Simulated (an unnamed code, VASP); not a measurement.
LaY4F: VASP beside the unnamed code

```
CELL_PARAMETERS angstrom
4.40318 0.00000 0.00000
0.00000 4.40318 0.00000
0.00000 0.00000 6.23326
ATOMIC_POSITIONS crystal
La 0.00000 0.00000 0.00000
Y 0.50000 0.00000 0.74647
Y 0.00000 0.50000 0.25353
Y 0.50000 0.00000 0.25353
Y 0.00000 0.50000 0.74647
F 0.50000 0.50000 0.50000
```

Change from the starting cell: species swapped into the TbCeO4 type (P4/mmm, No. 123).

Alike in both runs: task relaxation of cell and atoms; functional PBE; k mesh 4 × 4 × 4; occupations gaussian, width 0.1 eV; no spin polarisation.

|  | VASP | unnamed code |
| --- | --- | --- |
| version | VASP 6.6.1 | unnamed code |
| potentials or method | VASP PAW PBE potentials, release 64 (La, Y_sv, F), cutoff 600 eV | scalar-relativistic, plane waves, PAW |
| valence electrons in the cell | 62 | 62 |

The unnamed code gave:

* gap on the k mesh at the Fermi level, each at its own relaxed structure (eV): none
* relaxed volume (Å³/atom): 30.43
* relaxed length of the cell vector where the two differ most in proportion (Å): 7.347

Q: Estimate VASP's values.

A: gap on the k mesh at the Fermi level, each at its own relaxed structure (eV): none; relaxed volume (Å³/atom): 30.12; relaxed length of the cell vector where the two differ most in proportion (Å): 7.302.

A gap of «none» marks a metal or a gap that the smearing closes.

Spin-orbit coupling is off throughout. Noted on VASP's run: the volume moved by over 15 %.

Run times:

- unnamed code: 65 s of wall time on 1 thread of an Arm Neoverse V2, started by `dft run input.yaml --threads 1 --pin off --max-ram 2560MiB --backend cpu --events-out ev --progress --plain --runs-dir out`.

Each run was timed once on a shared host, so it is rough. The unnamed code's time covers its whole relaxation, of 9 steps. The unnamed code was a development build. These times show the scale of the cost.
